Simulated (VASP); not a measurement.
# MoRu2 (P-6m2) in VASP: a series of runs

Runs on MoRu2. Level: PBE. Tasks: single point, relaxation of cell and atoms.

Everything below comes from runs of VASP 6.6.1. Logs are shortened: lines on timing, memory, paths and dates and some standing lists are left out, and cuts for length are marked.

## 1. The cell of the first run

Symmetry: P-6m2, No. 187, hexagonal system. Conventional cell: a = 2.747 Å, b = 2.747 Å, c = 13.252 Å, α = 90.00°, β = 90.00°, γ = 120.00°. Mo (site symmetry 3m) has 6 Ru at 2.72 to 2.75 Å and 6 Mo at 2.75 Å within 3.6 Å. Ru (site symmetry -6m2) has 12 Ru at 2.68 to 2.75 Å within 3.5 Å. Within 3.6 Å of Ru (site symmetry -6m2) lie 6 Ru at 2.75 Å and 6 Mo at 2.75 Å. Ru (site symmetry 3m) has 9 Ru at 2.68 to 2.75 Å and 3 Mo at 2.72 Å within 3.5 Å.

## 2. Single point, PBE

Input file INCAR:

```
SYSTEM = MoRu2
ALGO = Fast
EDIFF = 1E-7
ENCUT = 520
GGA = PE
ISIF = 2
ISMEAR = 0
LASPH = .TRUE.
LCHARG = .FALSE.
LREAL = .FALSE.
LWAVE = .FALSE.
NBANDS = 51
NELM = 60
PREC = Accurate
SIGMA = 0.1
```

Input file KPOINTS:

```
k-points
0
G
  6 6 2
  0 0 0
```

Input file POSCAR:

```
MoRu2
1.0
    2.7473128344      0.0000000026      0.0000000000
   -1.3736564194      2.3792427055      0.0000000000
    0.0000000000      0.0000000000     13.2518612205
Mo Ru
2 4
Direct
    0.3333333333      0.6666666667      0.8300582935
    0.3333333333      0.6666666667      0.1699417065
    0.3333333333      0.6666666667      0.5000000000
    0.6666666667      0.3333333333      0.0000000000
    0.6666666667      0.3333333333      0.3366864970
    0.6666666667      0.3333333333      0.6633135030
```

Potentials or basis: VASP PAW PBE potentials, release 64 (Mo_sv, Ru_pv).

Command:

```console
$ cat potpaw_PBE.64/Mo_sv/POTCAR potpaw_PBE.64/Ru_pv/POTCAR > POTCAR
$ mpirun -np 1 vasp_std > vasp.out
```

OUTCAR:

```text
SYSTEM = MoRu2
   EDIFF = 1E-7
   ENCUT = 520
   GGA = PE
   ISIF = 2
   ISMEAR = 0
   LASPH = .TRUE.
   LREAL = .FALSE.
   NELM = 60
   PREC = Accurate

 ion  position               nearest neighbor table
   1  0.333  0.667  0.830-   6 2.72   6 2.72   6 2.72   4 2.75   4 2.75   4 2.75
   2  0.333  0.667  0.170-   5 2.72   5 2.72   5 2.72   4 2.75   4 2.75   4 2.75
   3  0.333  0.667  0.500-   5 2.68   6 2.68   5 2.68   6 2.68   5 2.68   6 2.68
   4  0.667  0.333  0.000-   1 2.75   2 2.75   1 2.75   2 2.75   1 2.75   2 2.75
   5  0.667  0.333  0.337-   3 2.68   3 2.68   3 2.68   2 2.72   2 2.72   2 2.72
   6  0.667  0.333  0.663-   3 2.68   3 2.68   3 2.68   1 2.72   1 2.72   1 2.72

  LATTYP: Found a hexagonal cell.
 ALAT       =     2.7473128344
 C/A-ratio  =     4.8235719844

  Lattice vectors:

 A1 = (   2.7473128344,   0.0000000026,   0.0000000000)
 A2 = (  -1.3736564194,   2.3792427055,   0.0000000000)
 A3 = (   0.0000000000,   0.0000000000,  13.2518612205)

Analysis of symmetry for initial positions (statically):
=====================================================================
 Subroutine PRICEL returns:
 Original cell was already a primitive cell.

 Routine SETGRP: Setting up the symmetry group for a
 hexagonal supercell.

 Subroutine GETGRP returns: Found 12 space group operations
 (whereof 12 operations were pure point group operations)
 out of a pool of 24 trial point group operations.

The static configuration has the point symmetry D_3h.

Analysis of symmetry for dynamics (positions and initial velocities):
=====================================================================
 Subroutine PRICEL returns:
 Original cell was already a primitive cell.

 Routine SETGRP: Setting up the symmetry group for a
 hexagonal supercell.

 Subroutine GETGRP returns: Found 12 space group operations
 (whereof 12 operations were pure point group operations)
 out of a pool of 24 trial point group operations.

The dynamic configuration has the point symmetry D_3h.

 Subroutine INISYM returns: Found 12 space group operations
 (whereof 12 operations are pure point group operations),
 and found     1 'primitive' translations

----------------------------------------------------------------------------------------

                                     Primitive cell

  volume of cell :      86.6211

  direct lattice vectors                    reciprocal lattice vectors
     2.747312834  0.000000003  0.000000000     0.363992039  0.210150902  0.000000000
    -1.373656419  2.379242705  0.000000000    -0.000000000  0.420301803  0.000000000
     0.000000000  0.000000000 13.251861221     0.000000000  0.000000000  0.075461098

  length of vectors
     2.747312834  2.747312834 13.251861221     0.420301803  0.420301803  0.075461098

  position of ions in fractional coordinates (direct lattice)
     0.333333333  0.666666667  0.830058294
     0.333333333  0.666666667  0.169941706
     0.333333333  0.666666667  0.500000000
     0.666666667  0.333333333  0.000000000
     0.666666667  0.333333333  0.336686497
     0.666666667  0.333333333  0.663313503

  ion indices of the primitive-cell ions
   primitive index   ion index
                 1           1
                 2           2
                 3           3
                 4           4
                 5           5
                 6           6

----------------------------------------------------------------------------------------

 KPOINTS: k-points

Automatic generation of k-mesh.
 Grid dimensions read from file:
 generate k-points for:    6    6    2

 Generating k-lattice:

  Cartesian coordinates                     Fractional coordinates (reciprocal lattice)
     0.060665340  0.035025150  0.000000000     0.166666667  0.000000000  0.000000000
    -0.000000000  0.070050301  0.000000000     0.000000000  0.166666667  0.000000000
     0.000000000  0.000000000  0.037730549     0.000000000  0.000000000  0.500000000

  Length of vectors
     0.070050301  0.070050301  0.037730549

  Shift w.r.t. Gamma in fractional coordinates (k-lattice)
     0.000000000  0.000000000  0.000000000

 Subroutine IBZKPT returns following result:
 ===========================================

 Found     14 irreducible k-points:

 Following reciprocal coordinates:
            Coordinates               Weight
  0.000000  0.000000  0.000000      1.000000
  0.166667  0.000000  0.000000      6.000000
  0.333333  0.000000  0.000000      6.000000
  0.500000  0.000000  0.000000      3.000000
  0.166667  0.166667  0.000000      6.000000
  0.333333  0.166667  0.000000     12.000000
  0.333333  0.333333  0.000000      2.000000
  0.000000  0.000000  0.500000      1.000000
  0.166667  0.000000  0.500000      6.000000
  0.333333  0.000000  0.500000      6.000000
  0.500000  0.000000  0.500000      3.000000
  0.166667  0.166667  0.500000      6.000000
  0.333333  0.166667  0.500000     12.000000
  0.333333  0.333333  0.500000      2.000000
   k-points           NKPTS =     14   k-points in BZ     NKDIM =     14   number of bands    NBANDS=     51
   number of dos      NEDOS =    301   number of ions     NIONS =      6
   total plane-waves  NPLWV =  40000
   dimension x,y,z NGX =    20 NGY =   20 NGZ =  100
   dimension x,y,z NGXF=    40 NGYF=   40 NGZF=  200
   ions per type =               2   4
   NGX,Y,Z   is equivalent  to a cutoff of  12.10, 12.10, 12.55 a.u.
   NGXF,Y,Z  is equivalent  to a cutoff of  24.20, 24.20, 25.09 a.u.
 SYSTEM =  MoRu2
   PREC   = accura    normal or accurate (medium, high low for compatibility)
   ISTART =      0    job   : 0-new  1-cont  2-samecut
   ICHARG =      2    charge: 1-file 2-atom 10-const
   ISPIN  =      1    spin polarized calculation?
   LNONCOLLINEAR =      F non collinear calculations
   LSORBIT =      F    spin-orbit coupling
   LASPH  =      T    aspherical Exc in radial PAW
   ENCUT  =  520.0 eV  38.22 Ry    6.18 a.u.   5.11  5.11 24.64*2*pi/ulx,y,z
   NELM   =     60;   NELMIN=  2; NELMDL= -5     # of ELM steps
   EDIFF  = 0.1E-06   stopping-criterion for ELM
   LREAL  =      F    real-space projection
   EDIFFG = 0.1E-05   stopping-criterion for IOM
   NSW    =      0    number of steps for IOM
   IBRION =     -1    ionic relax: 0-MD 1-quasi-New 2-CG
   NFREE  =      0    steps in history (QN), initial steepest desc. (CG)
   ISIF   =      2    stress and relaxation
   ISYM   =      2    0-nonsym 1-usesym 2-fastsym
   POTIM  = 0.5000    time-step for ionic-motion
   TEBEG  =    0.0;   TEEND  =   0.0 temperature during run
   PSTRESS=    0.0 pullay stress
   NELECT =      84.0000    total number of electrons
   NUPDOWN=      -1.0000    fix difference up-down
   EMIN   =  10.00;   EMAX   =-10.00  energy-range for DOS
   EFERMI =   0.00;   METHOD = LEGACY
   ISMEAR =     0;   SIGMA  =   0.10  broadening in eV -4-tet -1-fermi 0-gaus
   EFERMI_NEDOS =   21; number of points for ismear=-14 and -15
   IALGO  =     68    algorithm
   IMIX   =      4    mixing-type and parameters
     AMIX     =   0.40;   BMIX     =  1.00
     AMIX_MAG =   1.60;   BMIX_MAG =  1.00
  volume/ion in A,a.u.               =      14.44        97.42
  Fermi-wavevector in a.u.,A,eV,Ry     =   1.620417  3.062143 35.725496  2.625750
  Thomas-Fermi vector in A             =   2.714359
   LORBIT       =      0    0 simple, 1 ext, 2 COOP (PROOUT), +10 PAW based schemes
   GGA     = PE    functional components
   LHFCALC =     F    Hartree Fock is set to
   AEXX    =    0.0000 exact exchange contribution
   IVDW    =     0    specifies the selected vdW correction
   LEPSILON=     F    determine dielectric tensor
   LRPA    =     F    only Hartree local field effects (RPA)
 non-spin polarized calculation
 RMM-DIIS sequential band-by-band and
 Gauss-broadening in eV      SIGMA  =   0.10
  energy-cutoff  :      520.00
  volume of cell :       86.62
 maximum number of plane-waves:      2342
   NGX = 11   NGY = 11   NGZ = 49

 number of electron      84.0000002 magnetization

 Free energy of the ion-electron system (eV)
  ---------------------------------------------------
  ext. energy  EPLUGINS =         0.00000000
  ---------------------------------------------------
  free energy    TOTEN  =       -58.44201852 eV

  energy without entropy =      -58.41663704  energy(sigma->0) =      -58.42932778

 E-fermi :  12.2491     XC(G=0): -13.7716

 val. band max:       12.2096450840   @ k =   0.3333   0.0000   0.5000
 cond. band min:      12.2662221594   @ k =   0.3333   0.3333   0.5000
 fundamental gap:      0.0565770754
 Fermi energy:        12.2491255515

 k-point     1 :       0.0000    0.0000    0.0000
  band No.  band energies     occupation
      1     -48.5106      2.00000
      2     -48.5097      2.00000
      3     -30.9038      2.00000
      4     -30.4706      2.00000
      5     -30.2952      2.00000
      6     -30.2791      2.00000
[... 43 lines left out ...]
     50      13.6003      0.00000
     51      13.7516      0.00000

 k-point     2 :       0.1667    0.0000    0.0000
  band No.  band energies     occupation
      1     -48.4583      2.00000
      2     -48.4577      2.00000
      3     -30.8523      2.00000
      4     -30.5439      2.00000
      5     -30.3541      2.00000
      6     -30.3293      2.00000
[... 43 lines left out ...]
     50      13.1526      0.00000
     51      13.8547      0.00000

 k-point     3 :       0.3333    0.0000    0.0000
  band No.  band energies     occupation
      1     -48.3522      2.00000
      2     -48.3520      2.00000
      3     -30.8225      2.00000
      4     -30.8127      2.00000
      5     -30.6141      2.00000
      6     -30.5322      2.00000
[... 43 lines left out ...]
     50      14.5561      0.00000
     51      15.3215      0.00000
[... 487 lines left out ...]
 k-point    13 :       0.3333    0.1667    0.5000
  band No.  band energies     occupation
      1     -48.2985      2.00000
      2     -48.2984      2.00000
      3     -30.8907      2.00000
      4     -30.8304      2.00000
      5     -30.7028      2.00000
      6     -30.6055      2.00000
[... 43 lines left out ...]
     50      15.3088      0.00000
     51      16.5122      0.00000

 k-point    14 :       0.3333    0.3333    0.5000
  band No.  band energies     occupation
      1     -48.2716      2.00000
      2     -48.2715      2.00000
      3     -30.8036      2.00000
      4     -30.7702      2.00000
      5     -30.7689      2.00000
      6     -30.5948      2.00000
[... 43 lines left out ...]
     50      15.2456      0.00000
     51      19.7005      0.00000

------------------------ aborting loop because EDIFF is reached ----------------------------------------

  FORCE on cell =-STRESS in cart. coord.  units (eV):
  Direction    XX          YY          ZZ          XY          YZ          ZX
  --------------------------------------------------------------------------------------
  -------------------------------------------------------------------------------------
  Total        0.0610417      0.0610417      0.0632692      0.0000000     -0.0000000      0.0000000
  in kB        1.1290513      1.1290513      1.1702521      0.0000000     -0.0000000      0.0000000
  external PRESSURE =       1.1427849 kB  Pullay stress =       0.0000000 kB

 VOLUME and BASIS-vectors are now :
 -----------------------------------------------------------------------------
  energy-cutoff  :      520.00
  volume of cell :       86.62
      direct lattice vectors                 reciprocal lattice vectors
     2.747312834  0.000000003  0.000000000     0.363992039  0.210150902  0.000000000
    -1.373656419  2.379242705  0.000000000    -0.000000000  0.420301803  0.000000000
     0.000000000  0.000000000 13.251861221     0.000000000  0.000000000  0.075461098

 POSITION                                       TOTAL-FORCE (eV/Angst)
 -----------------------------------------------------------------------------------
     -0.00000      1.58616     10.99982        -0.000000      0.000000      0.007571
     -0.00000      1.58616      2.25204        -0.000000      0.000000     -0.007571
     -0.00000      1.58616      6.62593         0.000000     -0.000000      0.000000
      1.37366      0.79308      0.00000        -0.000000      0.000000      0.000000
      1.37366      0.79308      4.46172         0.000000     -0.000000      0.029259
      1.37366      0.79308      8.79014         0.000000     -0.000000     -0.029259
 -----------------------------------------------------------------------------------
    total drift:                                0.000000     -0.000000     -0.000000

  FREE ENERGIE OF THE ION-ELECTRON SYSTEM (eV)
  ---------------------------------------------------
  free  energy   TOTEN  =       -58.4420185221 eV

  energy  without entropy=      -58.4166370387  energy(sigma->0) =      -58.42932778
```

Run time: 51 s. Hardware: 1 thread of Intel Xeon 6975P-C (Granite Rapids), shared host; peak memory 0.21 GiB.

What came out:

```yaml
Free_energy: -58.4420 eV
Pressure: 0.1 GPa
Largest_force: 0.029 eV/Å
Band_gap_on_the_k_mesh: zero (bands 42 and 43 overlap by 2.41 eV)
```

Forces in eV/Å, atoms in the order of the input:
```
Mo   0.000  0.000  0.008
Mo   0.000  0.000 -0.008
Ru   0.000  0.000  0.000
Ru   0.000  0.000  0.000
Ru   0.000  0.000  0.029
Ru   0.000  0.000 -0.029
```

Levels at points of the mesh, in eV from the Fermi level:
| k point | band 38 | band 39 | band 40 | band 41 | band 42 | band 43 | band 44 | band 45 |
| --- | --- | --- | --- | --- | --- | --- | --- | --- |
| (0.00, 0.00, 0.00) | -1.19 | -1.19 | -0.94 | -0.84 | -0.70 | -0.70 | -0.69 | -0.69 |
| (0.50, 0.00, 0.00) | -0.29 | -0.17 | 0.62 | 1.41 | 1.67 | 1.74 | 1.80 | 2.04 |
| (0.00, 0.00, 0.50) | -1.59 | -1.08 | -1.08 | -0.98 | -0.98 | -0.26 | -0.26 | -0.07 |
| (0.50, 0.00, 0.50) | 0.20 | 0.41 | 0.53 | 0.80 | 1.48 | 1.49 | 1.72 | 1.75 |

Caveat: the k points lie up to 0.44 Å⁻¹ apart, too coarse for converged energies and pressures of a metal.

## 3. Single point, PBE

This run uses another cell than the first one, of 14.91 Å³/atom.

Input file INCAR:

```
SYSTEM = MoRu2
PREC = Accurate ; ENCUT = 520
EDIFF = 1E-6 ; ISMEAR = 0
SIGMA = 0.1 ; LREAL = .FALSE.
LASPH = .TRUE. ; NELM = 100
ALGO = Normal ; ISIF = 2
LWAVE = .FALSE. ; LCHARG = .FALSE.
GGA = PE ; NBANDS = 51
```

Input file KPOINTS:

```
Automatic mesh
0
G
  6 6 2
  0 0 0
```

Input file POSCAR:

```
MoRu2
1.0
    3.1087192700      0.0000000000      0.0000000000
   -1.5543596400      2.6922298600      0.0000000000
    0.0000000000      0.0000000000     10.6892694800
Mo Ru
2 4
Direct
    0.3333333300      0.6666666700      0.8333333300
    0.3333333300      0.6666666700      0.1666666700
    0.3333333300      0.6666666700      0.5000000000
    0.6666666700      0.3333333300      0.0000000000
    0.6666666700      0.3333333300      0.3333333300
    0.6666666700      0.3333333300      0.6666666700
```

Potentials or basis: VASP PAW PBE potentials, release 64 (Mo_sv, Ru_pv).

Command:

```console
$ cat potpaw_PBE.64/Mo_sv/POTCAR potpaw_PBE.64/Ru_pv/POTCAR > POTCAR
$ mpirun -np 1 vasp_std > vasp.out
```

Run time: 38 s. Hardware: 1 thread of Intel Xeon 6975P-C (Granite Rapids), shared host; peak memory 0.22 GiB.

It converged, with:

```
Free energy            : -54.9718 eV
Pressure               : 12.7 GPa
Largest force          : 0.534 eV/Å
Band gap on the k mesh : zero (bands 42 and 43 overlap by 1.22 eV)
```

Forces on the atoms (eV/Å):
```
Mo   0.000  0.000 -0.534
Mo   0.000  0.000  0.534
Ru   0.000  0.000  0.000
Ru   0.000  0.000  0.000
Ru   0.000  0.000 -0.075
Ru   0.000  0.000  0.075
```

Stress tensor (GPa, compression positive):
```
 0.44  0.00  0.00
 0.00  0.44  0.00
 0.00  0.00 37.09
```

Levels at points of the mesh, in eV from the Fermi level:
```csv
k point,band 39,band 40,band 41,band 42,band 43,band 44,band 45,band 46
"(0.00, 0.00, 0.00)",-1.15,-1.15,-0.56,0.03,0.34,0.34,0.56,0.56
"(0.50, 0.00, 0.00)",-0.47,-0.31,0.06,0.52,0.64,0.68,0.92,1.25
"(0.00, 0.00, 0.50)",-1.16,-1.16,-1.02,-1.02,-0.70,-0.35,0.66,0.82
"(0.50, 0.00, 0.50)",-0.12,-0.11,0.16,0.45,0.54,0.55,0.64,1.06
```

Caveat: the k points lie up to 0.39 Å⁻¹ apart, too coarse for converged energies and pressures of a metal.

(Continued in part 2 of 2.)

The gap in the log of VASP goes by the Fermi energy; the results here count the filled bands.